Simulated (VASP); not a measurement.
# SnSe (I-4m2) in VASP: a series of runs, part 2 of 2

VASP 6.6.1. Earlier steps stand in the parts before.

## Step 4: Single point, HSE06 (uniaxial z strain -2.8%)

Input file POSCAR:

```
SnSe
1.0
    0.0000000000      3.3639844455      3.2711384748
    3.3639844455      0.0000000000      3.2711384748
    3.3639844455      3.3639844455      0.0000000000
Sn Se
1 1
Direct
    0.0000000000      0.0000000000      0.0000000000
    0.2500000000      0.2500000000      0.2500000000
```

Input file INCAR.step1:

```
SYSTEM = SnSe
PREC = Accurate
ENCUT = 520
EDIFF = 1E-5
ISMEAR = -1
SIGMA = 0.02
LREAL = .FALSE.
LASPH = .TRUE.
NELM = 100
ALGO = Normal
ISIF = 2
LWAVE = .TRUE.
LCHARG = .FALSE.
NBANDS = 17
GGA = PE
```

Input file INCAR.step2:

```
SYSTEM = SnSe
PREC = Accurate
ENCUT = 520
EDIFF = 1E-6
ISMEAR = -1
SIGMA = 0.02
LREAL = .FALSE.
LASPH = .TRUE.
NELM = 100
ALGO = Normal
ISIF = 2
LWAVE = .FALSE.
LCHARG = .FALSE.
GGA = PE
LHFCALC = .TRUE.
HFSCREEN = 0.2079
PRECFOCK = Normal
NBANDS = 17
ISTART = 1
```

Input file KPOINTS:

```
regular mesh
0
G
  4 4 4
  0 0 0
```

On the command line:

```bash
> cat potpaw_PBE.64/Sn_d/POTCAR potpaw_PBE.64/Se/POTCAR > POTCAR
> cp INCAR.step1 INCAR
> mpirun -np 1 vasp_std > vasp.out
> cp INCAR.step2 INCAR
> mpirun -np 1 vasp_std > vasp.out
```

Wall time 23 min (1 thread of Intel Xeon Platinum 8488C (Sapphire Rapids), shared host); peak memory 0.33 GiB.

Results (log left out):

```yaml
Free_energy: -9.2088 eV
Pressure: 1.0 GPa
Band_gap_on_the_k_mesh: 0.07 eV (least direct gap 0.95 eV)
```

Stress tensor (GPa, compression positive):
```
1.03 0.00 0.00
0.00 1.03 0.00
0.00 0.00 0.89
```

Levels at points of the mesh, in eV from the valence-band top:
```tsv
k point	band 7	band 8	band 9	band 10	band 11	band 12	band 13	band 14
(0.00, 0.00, 0.00)	-5.82	-2.96	-2.96	-2.85	1.70	1.78	1.78	5.17
(0.50, 0.00, 0.00)	-8.22	-3.57	-3.44	-2.54	2.53	2.60	3.84	6.72
(0.50, 0.50, 0.00)	-8.47	-4.36	-4.36	-0.98	0.07	5.04	5.04	6.10
(0.50, 0.00, 0.50)	-8.56	-4.25	-4.24	-0.81	0.15	4.94	5.06	5.94
```

Caveat: the cell differs from its parent crystal (uniaxial z strain -2.8%); the structure was generated, so it needn't be the stable form of SnSe; the PAW data sets were made with another functional, which shifts forces and pressure a little; spin-orbit coupling is left out, which moves the levels of the heavy elements. A k mesh can miss the band edges.

## Step 5: Single point, HSE06 (biaxial xy strain +5.2%)

Input file POSCAR:

```
SnSe
1.0
    0.0000000000      3.5405936289      3.3639844455
    3.5405936289      0.0000000000      3.3639844455
    3.5405936289      3.5405936289      0.0000000000
Sn Se
1 1
Direct
    0.0000000000      0.0000000000      0.0000000000
    0.2500000000      0.2500000000      0.2500000000
```

Input file INCAR.step1:

```
PREC     = Accurate       # precision mode
ENCUT    = 520            # plane-wave cutoff, eV
EDIFF    = 1E-5           # SCF threshold, eV
ISMEAR   = 0              # smearing method
SIGMA    = 0.01           # smearing width, eV
LREAL    = F              # projectors in reciprocal space
LASPH    = T              # aspherical terms in the spheres
NELM     = 100            # most SCF steps
ALGO     = Normal         # electronic algorithm
ISIF     = 2              # what is computed and relaxed
LWAVE    = T              # write WAVECAR
LCHARG   = F              # write CHGCAR
GGA      = PE             # functional
NBANDS   = 17             # bands
```

Input file INCAR.step2:

```
PREC     = Accurate       # precision mode
ENCUT    = 520            # plane-wave cutoff, eV
EDIFF    = 1E-6           # SCF threshold, eV
ISMEAR   = 0              # smearing method
SIGMA    = 0.01           # smearing width, eV
LREAL    = F              # projectors in reciprocal space
LASPH    = T              # aspherical terms in the spheres
NELM     = 100            # most SCF steps
ALGO     = Normal         # electronic algorithm
ISIF     = 2              # what is computed and relaxed
LWAVE    = F              # write WAVECAR
LCHARG   = F              # write CHGCAR
GGA      = PE             # functional
LHFCALC  = T              # exact exchange
HFSCREEN = 0.2079         # screening, 1/A
PRECFOCK = Normal       
ISTART   = 1            
NBANDS   = 17             # bands
```

Input file KPOINTS:

```
regular mesh
0
Gamma
  4 4 4
```

On the command line:

```bash
> cat potpaw_PBE.64/Sn_d/POTCAR potpaw_PBE.64/Se/POTCAR > POTCAR
> cp INCAR.step1 INCAR
> mpirun -np 1 vasp_std > vasp.out
> cp INCAR.step2 INCAR
> mpirun -np 1 vasp_std > vasp.out
```

Run time: 18 min. Hardware: 1 thread of Intel Xeon Platinum 8488C (Sapphire Rapids), shared host; peak memory 0.34 GiB.

It converged, with:

* Free energy: -9.1384 eV
* Pressure: -2.8 GPa
* Band gap on the k mesh: 0.50 eV (least direct gap 1.19 eV)

Stress tensor (GPa, compression positive):
```
-2.93  0.00  0.00
 0.00 -2.93  0.00
 0.00  0.00 -2.57
```

Levels at points of the mesh, in eV from the valence-band top:
| k point | band 6 | band 7 | band 8 | band 9 | band 10 | band 11 | band 12 | band 13 | band 14 | band 15 |
| --- | --- | --- | --- | --- | --- | --- | --- | --- | --- | --- |
| (0.00, 0.00, 0.00) | -14.11 | -5.96 | -2.39 | -2.39 | -2.22 | 1.88 | 2.03 | 2.03 | 5.21 | 7.77 |
| (0.50, 0.00, 0.00) | -13.70 | -7.60 | -2.92 | -2.72 | -2.21 | 2.69 | 2.75 | 3.59 | 6.81 | 7.79 |
| (0.50, 0.50, 0.00) | -13.54 | -7.79 | -3.59 | -3.59 | -0.83 | 0.50 | 4.68 | 4.68 | 6.22 | 7.62 |
| (0.50, 0.00, 0.50) | -13.57 | -7.92 | -3.42 | -3.41 | -0.60 | 0.59 | 4.51 | 4.68 | 5.99 | 7.52 |

Caveat: the cell differs from its parent crystal (biaxial xy strain +5.2%); the structure was generated, so it needn't be the stable form of SnSe; the PAW data sets were made with another functional, which shifts forces and pressure a little; spin-orbit coupling is left out, which moves the levels of the heavy elements. A k mesh can miss the band edges.

## Step 6: Overview

| level | cell | k mesh | smearing | grid for exact exchange (PRECFOCK) | share of exact exchange | screening parameter | gap on the mesh (eV) | pressure (GPa) |
| --- | --- | --- | --- | --- | --- | --- | --- | --- |
| PBE | a = 4.884, b = 4.884, c = 5.007 Å, angles 59.2, 59.2, 61.7°, 2 atoms | 6 × 6 × 6 | fermi-dirac 0.02 eV | - | - | - | 0.27 | -2.1 |
| r2SCAN | a = 4.884, b = 4.884, c = 5.007 Å, angles 59.2, 59.2, 61.7°, 2 atoms | 6 × 6 × 6 | gaussian 0.01 eV | - | - | - | 0.35 | -2.9 |
| HSE06 | a = 4.692, b = 4.692, c = 4.757 Å, angles 59.5, 59.5, 60.9°, 2 atoms | 4 × 4 × 4 | fermi-dirac 0.02 eV | Normal | 0.25 | 0.2079 1/Å | 0.07 | 1.0 |
| HSE06 | a = 4.884, b = 4.884, c = 5.007 Å, angles 59.2, 59.2, 61.7°, 2 atoms | 4 × 4 × 4 | gaussian 0.01 eV | Normal | 0.25 | 0.2079 1/Å | 0.50 | -2.8 |

Alike in all rows: task single point; potentials or basis VASP PAW PBE potentials, release 64 (Sn_d, Se); no spin polarisation; cutoff (eV) 520.

Caveats: the structure was generated, so it needn't be the stable form of SnSe; spin-orbit coupling is left out, which moves the levels of the heavy elements; the PAW data sets were made with another functional, which shifts forces and pressure a little (at least some runs); semilocal functionals underestimate gaps, and a narrow one can read as zero (at least some runs).

Total energies depend on the potentials used, so only differences within one code and one set of settings carry meaning.
